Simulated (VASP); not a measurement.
# NaH (Immm) in VASP: notebook

The runs below take NaH through single point, with r2SCAN.

Program: VASP 6.6.1. These are calculated values, not measurements. Logs are shortened: lines on timing, memory, paths and dates and some standing lists are left out, and cuts for length are marked.

## Step 1: The cell of the first run

It takes space group Immm (No. 71, orthorhombic). Conventional cell: a = 2.881 Å, b = 3.898 Å, c = 5.130 Å, α = 90.00°, β = 90.00°, γ = 90.00°. Within 3.2 Å of Na (site symmetry mmm) lie 6 H at 2.42 to 2.56 Å and 2 Na at 2.88 Å. Within 3.2 Å of H (site symmetry mmm) lie 6 Na at 2.42 to 2.56 Å and 2 H at 2.88 Å.

## Step 2: Single point, r2SCAN (engineering shear strain xy -0.3000, normal strain along z +0.0700)

File POSCAR:

```
NaH
1.0
   -0.3595547457      2.3970316378      2.5648238524
    2.3970316378     -0.3595547457      2.5648238524
    2.0374768921      2.0374768921      0.0000000000
Na H
1 1
Direct
    0.0000000000      0.0000000000      0.0000000000
    0.5000000000      0.5000000000      0.5000000000
```

File INCAR.step1:

```
PREC = Accurate
ENCUT = 520
ISMEAR = -1
SIGMA = 0.2
LREAL = False
LASPH = True
NELM = 100
NBANDS = 11
GGA = PE
ALGO = Normal
EDIFF = 1E-4
LWAVE = True
LCHARG = False
```

File INCAR.step2:

```
PREC = Accurate
ENCUT = 520
EDIFF = 1E-6
ISMEAR = -1
SIGMA = 0.2
LREAL = False
LASPH = True
NELM = 100
ALGO = Normal
ISIF = 2
LWAVE = False
LCHARG = True
METAGGA = R2SCAN
LMIXTAU = True
LELF = True
LVHAR = True
NBANDS = 11
ISTART = 1
```

File KPOINTS:

```
regular mesh
0
Gamma
  8 8 8
```

Potentials or basis: VASP PAW PBE potentials, release 64 (Na_pv, H).

Started as:

```
$ cat potpaw_PBE.64/Na_pv/POTCAR potpaw_PBE.64/H/POTCAR > POTCAR
$ cp INCAR.step1 INCAR
$ mpirun -np 1 vasp_std > vasp.out
$ cp INCAR.step2 INCAR
$ mpirun -np 1 vasp_std > vasp.out
```

OUTCAR:

```text
PREC = Accurate
   ENCUT = 520
   EDIFF = 1E-6
   ISMEAR = -1
   LREAL = False
   LASPH = True
   NELM = 100
   ISIF = 2
   METAGGA = R2SCAN
   ISTART = 1

 ion  position               nearest neighbor table
   1  0.000  0.000  0.000-
   2  0.500  0.500  0.500-

  LATTYP: Found a body centered orthorhombic cell.
 ALAT       =     2.8814274538
 B/A-ratio  =     1.3529411765
 C/A-ratio  =     1.7802453079

  Lattice vectors:

 A1 = (   0.3595547457,  -2.3970316378,  -2.5648238524)
 A2 = (  -0.3595547457,   2.3970316378,  -2.5648238524)
 A3 = (   2.3970316378,  -0.3595547457,   2.5648238524)

Analysis of symmetry for initial positions (statically):
=====================================================================
 Subroutine PRICEL returns:
 Original cell was already a primitive cell.

 Routine SETGRP: Setting up the symmetry group for a
 body centered orthorhombic supercell.

 Subroutine GETGRP returns: Found  8 space group operations
 (whereof  8 operations were pure point group operations)
 out of a pool of  8 trial point group operations.

The static configuration has the point symmetry D_2h.

Analysis of symmetry for dynamics (positions and initial velocities):
=====================================================================
 Subroutine PRICEL returns:
 Original cell was already a primitive cell.

 Routine SETGRP: Setting up the symmetry group for a
 body centered orthorhombic supercell.

 Subroutine GETGRP returns: Found  8 space group operations
 (whereof  8 operations were pure point group operations)
 out of a pool of  8 trial point group operations.

The dynamic configuration has the point symmetry D_2h.

 Subroutine INISYM returns: Found  8 space group operations
 (whereof  8 operations are pure point group operations),
 and found     1 'primitive' translations

----------------------------------------------------------------------------------------

                                     Primitive cell

  volume of cell :      28.8106

  direct lattice vectors                    reciprocal lattice vectors
    -0.359554746  2.397031638  2.564823852    -0.181383759  0.181383759  0.194945161
     2.397031638 -0.359554746  2.564823852     0.181383759 -0.181383759  0.194945161
     2.037476892  2.037476892  0.000000000     0.245401556  0.245401556 -0.194945161

  length of vectors
     3.528932088  3.528932088  2.881427454     0.322185897  0.322185897  0.398054599

  position of ions in fractional coordinates (direct lattice)
     0.000000000  0.000000000  0.000000000
     0.500000000  0.500000000  0.500000000

  ion indices of the primitive-cell ions
   primitive index   ion index
                 1           1
                 2           2

----------------------------------------------------------------------------------------

 KPOINTS: regular mesh

Automatic generation of k-mesh.
 Grid dimensions read from file:
 generate k-points for:    8    8    8

 Generating k-lattice:

  Cartesian coordinates                     Fractional coordinates (reciprocal lattice)
    -0.022672970  0.022672970  0.024368145     0.125000000 -0.000000000  0.000000000
     0.022672970 -0.022672970  0.024368145    -0.000000000  0.125000000  0.000000000
     0.030675195  0.030675195 -0.024368145     0.000000000  0.000000000  0.125000000

  Length of vectors
     0.040273237  0.040273237  0.049756825

  Shift w.r.t. Gamma in fractional coordinates (k-lattice)
     0.000000000  0.000000000  0.000000000

 Subroutine IBZKPT returns following result:
 ===========================================

 Found     95 irreducible k-points:

 Following reciprocal coordinates:
            Coordinates               Weight
  0.000000  0.000000  0.000000      1.000000
  0.125000  0.000000  0.000000      4.000000
  0.250000  0.000000  0.000000      4.000000
  0.375000  0.000000  0.000000      4.000000
  0.500000  0.000000  0.000000      2.000000
  0.125000  0.125000  0.000000      2.000000
[... 16 lines left out ...]
  0.125000 -0.000000  0.125000      4.000000
  0.250000  0.000000  0.125000      8.000000
 [... further k-points ...]
   k-points           NKPTS =     95   k-points in BZ     NKDIM =     95   number of bands    NBANDS=     11
   number of dos      NEDOS =    301   number of ions     NIONS =      2
   total plane-waves  NPLWV =  18816
   dimension x,y,z NGX =    28 NGY =   28 NGZ =   24
   dimension x,y,z NGXF=    56 NGYF=   56 NGZF=   48
   ions per type =               1   1
   NGX,Y,Z   is equivalent  to a cutoff of  13.19, 13.19, 13.85 a.u.
   NGXF,Y,Z  is equivalent  to a cutoff of  26.38, 26.38, 27.69 a.u.
 SYSTEM =  unknown system
   PREC   = accura    normal or accurate (medium, high low for compatibility)
   ISTART =      1    job   : 0-new  1-cont  2-samecut
   ICHARG =      0    charge: 1-file 2-atom 10-const
   ISPIN  =      1    spin polarized calculation?
   LNONCOLLINEAR =      F non collinear calculations
   LSORBIT =      F    spin-orbit coupling
   LASPH  =      T    aspherical Exc in radial PAW
   ENCUT  =  520.0 eV  38.22 Ry    6.18 a.u.   6.56  6.56  5.36*2*pi/ulx,y,z
   NELM   =    100;   NELMIN=  2; NELMDL=  0     # of ELM steps
   EDIFF  = 0.1E-05   stopping-criterion for ELM
   LREAL  =      F    real-space projection
   EDIFFG = 0.1E-04   stopping-criterion for IOM
   NSW    =      0    number of steps for IOM
   IBRION =     -1    ionic relax: 0-MD 1-quasi-New 2-CG
   NFREE  =      0    steps in history (QN), initial steepest desc. (CG)
   ISIF   =      2    stress and relaxation
   ISYM   =      2    0-nonsym 1-usesym 2-fastsym
   POTIM  = 0.5000    time-step for ionic-motion
   TEBEG  =    0.0;   TEEND  =   0.0 temperature during run
   PSTRESS=    0.0 pullay stress
   NELECT =       8.0000    total number of electrons
   NUPDOWN=      -1.0000    fix difference up-down
   EMIN   =  10.00;   EMAX   =-10.00  energy-range for DOS
   EFERMI =   0.00;   METHOD = LEGACY
   ISMEAR =    -1;   SIGMA  =   0.20  broadening in eV -4-tet -1-fermi 0-gaus
   EFERMI_NEDOS =   21; number of points for ismear=-14 and -15
   IALGO  =     38    algorithm
   IMIX   =      4    mixing-type and parameters
     AMIX     =   0.40;   BMIX     =  1.00
     AMIX_MAG =   1.60;   BMIX_MAG =  1.00
  volume/ion in A,a.u.               =      14.41        97.21
  Fermi-wavevector in a.u.,A,eV,Ry     =   1.068040  2.018303 15.520296  1.140710
  Thomas-Fermi vector in A             =   2.203676
   LORBIT       =      0    0 simple, 1 ext, 2 COOP (PROOUT), +10 PAW based schemes
   METAGGA = R2SCAN    functional components
   LHFCALC =     F    Hartree Fock is set to
   AEXX    =    0.0000 exact exchange contribution
   IVDW    =     0    specifies the selected vdW correction
   LEPSILON=     F    determine dielectric tensor
   LRPA    =     F    only Hartree local field effects (RPA)
 non-spin polarized calculation
  energy-cutoff  :      520.00
  volume of cell :       28.81
 maximum number of plane-waves:       789
 NGX is ok and might be reduce to    28

 number of electron       7.9999996 magnetization

 Free energy of the ion-electron system (eV)
  ---------------------------------------------------
  ext. energy  EPLUGINS =         0.00000000
  ---------------------------------------------------
  free energy    TOTEN  =        -7.36436600 eV

  energy without entropy =       -7.36424231  energy(sigma->0) =       -7.36430416

 E-fermi :   0.7215     XC(G=0):  -8.0781

 val. band max:       -1.0023495544   @ k =  -0.2500   0.2500   0.5000
 cond. band min:       1.9706944788   @ k =   0.5000   0.0000   0.0000
 fundamental gap:      2.9730440332
 Fermi energy:         0.7214732435

 k-point     1 :       0.0000    0.0000    0.0000
  band No.  band energies     occupation
      1     -24.7103      2.00000
      2     -24.6954      2.00000
      3     -24.6643      2.00000
      4      -4.9454      2.00000
      5       8.6701      0.00000
      6      11.6382      0.00000
      7      12.3434      0.00000
      8      12.7703      0.00000
      9      15.6650      0.00000
     10      19.1000      0.00000
     11      19.2801      0.00000

 k-point     2 :       0.1250    0.0000    0.0000
  band No.  band energies     occupation
      1     -24.7151      2.00000
      2     -24.6961      2.00000
      3     -24.6684      2.00000
      4      -4.7316      2.00000
      5       7.3428      0.00000
      6      10.3660      0.00000
      7      12.6766      0.00000
      8      14.9581      0.00000
      9      15.8500      0.00000
     10      18.5360      0.00000
     11      18.8525      0.00000

 k-point     3 :       0.2500    0.0000    0.0000
  band No.  band energies     occupation
      1     -24.7296      2.00000
      2     -24.6977      2.00000
      3     -24.6752      2.00000
      4      -4.1299      2.00000
      5       4.9028      0.00000
      6       9.9848      0.00000
      7      12.4780      0.00000
      8      15.4671      0.00000
      9      17.6449      0.00000
     10      17.9728      0.00000
     11      19.6003      0.00000

 k-point     4 :       0.3750    0.0000    0.0000
  band No.  band energies     occupation
      1     -24.7469      2.00000
      2     -24.6993      2.00000
      3     -24.6790      2.00000
      4      -3.3153      2.00000
      5       2.8588      0.00005
      6       9.9963      0.00000
      7      11.7360      0.00000
      8      16.9007      0.00000
      9      17.0524      0.00000
     10      17.6519      0.00000
     11      20.5441      0.00000
[... 239 lines left out ...]
 k-point    22 :      -0.0000   -0.0000    0.1250
  band No.  band energies     occupation
      1     -24.7261      2.00000
      2     -24.7107      2.00000
      3     -24.6628      2.00000
      4      -4.6039      2.00000
      5       8.3423      0.00000
      6      10.9609      0.00000
      7      13.0673      0.00000
      8      13.5696      0.00000
      9      13.9391      0.00000
     10      16.5480      0.00000
     11      17.3137      0.00000

 k-point    23 :       0.1250   -0.0000    0.1250
  band No.  band energies     occupation
      1     -24.7254      2.00000
      2     -24.7111      2.00000
      3     -24.6650      2.00000
      4      -4.5496      2.00000
      5       7.9154      0.00000
      6      10.2164      0.00000
      7      12.9407      0.00000
      8      14.8613      0.00000
      9      15.0269      0.00000
     10      15.8832      0.00000
     11      17.7483      0.00000

 k-point    24 :       0.2500    0.0000    0.1250
  band No.  band energies     occupation
      1     -24.7277      2.00000
      2     -24.7183      2.00000
      3     -24.6726      2.00000
      4      -4.0953      2.00000
      5       5.9946      0.00000
      6       8.9848      0.00000
      7      13.0025      0.00000
      8      15.4897      0.00000
      9      16.2719      0.00000
     10      17.3727      0.00000
     11      18.7111      0.00000

 [... further k-points ...]

------------------------ aborting loop because EDIFF is reached ----------------------------------------

  FORCE on cell =-STRESS in cart. coord.  units (eV):
  Direction    XX          YY          ZZ          XY          YZ          ZX
  --------------------------------------------------------------------------------------
  -------------------------------------------------------------------------------------
  Total        0.0865068      0.0865068     -0.7900326      1.5064492     -0.0000000     -0.0000000
  in kB        4.8107103      4.8107103    -43.9343045     83.7747705     -0.0000000     -0.0000000
  external PRESSURE =     -11.4376279 kB  Pullay stress =       0.0000000 kB

 VOLUME and BASIS-vectors are now :
 -----------------------------------------------------------------------------
  energy-cutoff  :      520.00
  volume of cell :       28.81
      direct lattice vectors                 reciprocal lattice vectors
    -0.359554746  2.397031638  2.564823852    -0.181383759  0.181383759  0.194945161
     2.397031638 -0.359554746  2.564823852     0.181383759 -0.181383759  0.194945161
     2.037476892  2.037476892  0.000000000     0.245401556  0.245401556 -0.194945161

 POSITION                                       TOTAL-FORCE (eV/Angst)
 -----------------------------------------------------------------------------------
      0.00000      0.00000      0.00000         0.000000     -0.000000      0.000000
      2.03748      2.03748      2.56482         0.000000      0.000000     -0.000000
 -----------------------------------------------------------------------------------
    total drift:                               -0.000000      0.000000      0.000000

  FREE ENERGIE OF THE ION-ELECTRON SYSTEM (eV)
  ---------------------------------------------------
  free  energy   TOTEN  =        -7.3643660011 eV

  energy  without entropy=       -7.3642423098  energy(sigma->0) =       -7.36430416
```

Wall time 1.9 min (1 thread of AMD EPYC 7R13 (Zen 3), shared host); peak memory 0.13 GiB.

What came out:

- Free energy: -7.3644 eV
- Pressure: -1.1 GPa
- Band gap on the k mesh: 2.97 eV (least direct gap 4.82 eV)

Levels at points of the mesh, in eV from the valence-band top:
```csv
k point,band 1,band 2,band 3,band 4,band 5,band 6,band 7,band 8,band 9
"(0.00, 0.00, 0.00)",-23.71,-23.69,-23.66,-3.94,9.67,12.64,13.35,13.77,16.67
"(0.50, 0.00, 0.00)",-23.75,-23.70,-23.68,-1.84,2.97,11.11,12.34,17.85,18.50
"(0.50, 0.50, 0.00)",-23.77,-23.70,-23.69,-0.96,4.02,7.97,8.82,15.56,16.17
"(0.00, 0.00, 0.50)",-23.90,-23.71,-23.65,-0.38,4.91,10.22,11.60,13.10,15.13
"(0.50, 0.00, 0.50)",-23.89,-23.71,-23.66,-0.11,5.25,10.10,10.72,10.83,12.19
```

Caveat: the cell differs from its parent crystal (engineering shear strain xy -0.3000, normal strain along z +0.0700); the PAW data sets were made with another functional, which shifts forces and pressure a little. A k mesh can miss the band edges.

[end of part 1 of 2]
